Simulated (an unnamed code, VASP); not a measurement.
**One calculation of ReS, two programs**

```
Re S
1.0
     2.97552    0.00000    0.00000
     0.00000    2.97552    0.00000
     0.00000    0.00000    2.97552
Re S
1 1
Direct
  0.00000 0.00000 0.00000
  0.50000 0.50000 0.50000
```

Alike in both runs: functional PBE; k mesh 14 × 14 × 14; occupations gaussian, width 0.1 eV; no spin polarisation.

The unnamed code relaxed the structure, and its values are those at the end. VASP's run is a single point on that final structure, the one shown.

|  | VASP | unnamed code |
| --- | --- | --- |
| version | VASP 6.6.1 | unnamed code |
| potentials or method | VASP PAW PBE potentials, release 64 (Re, S) | scalar-relativistic, plane waves, PAW |
| plane-wave cutoff (eV) | 520 | 420 |
| valence electrons in the cell | 13 | 21 |

The unnamed code gave:

```
gap on the k mesh at the Fermi level (eV) : none
pressure (GPa)                            : 0.0
```

Question: Estimate VASP's values.

Answer: gap on the k mesh at the Fermi level (eV): none; pressure (GPa): 1.0.

A gap of «none» marks a metal or a gap that the smearing closes. The functional is the same, so the differences come from potentials, cutoffs and numerics. VASP's potentials hold 13 valence electrons a cell and the unnamed code's 21, so a difference there can come from the potentials and not from the codes.

Spin-orbit coupling is off throughout.

How long it took:

|  | unnamed code | VASP |
| --- | --- | --- |
| wall time | 28 s | not given |
| run on | 1 thread | 1 core |
| processor | Intel Xeon at 2.5 GHz (Skylake/Cascade Lake) | virtual AMD Turin |
| launch command | `dft run input.yaml --threads 1 --pin off --max-ram 2560MiB --backend cpu --events-out ev --progress --plain --runs-dir out` | `mpirun -np 1 vasp_std > vasp.out` |

Each time is that of a single run on a shared host, so it is rough. The unnamed code's time covers its whole relaxation, of 3 steps. The unnamed code was a development build.
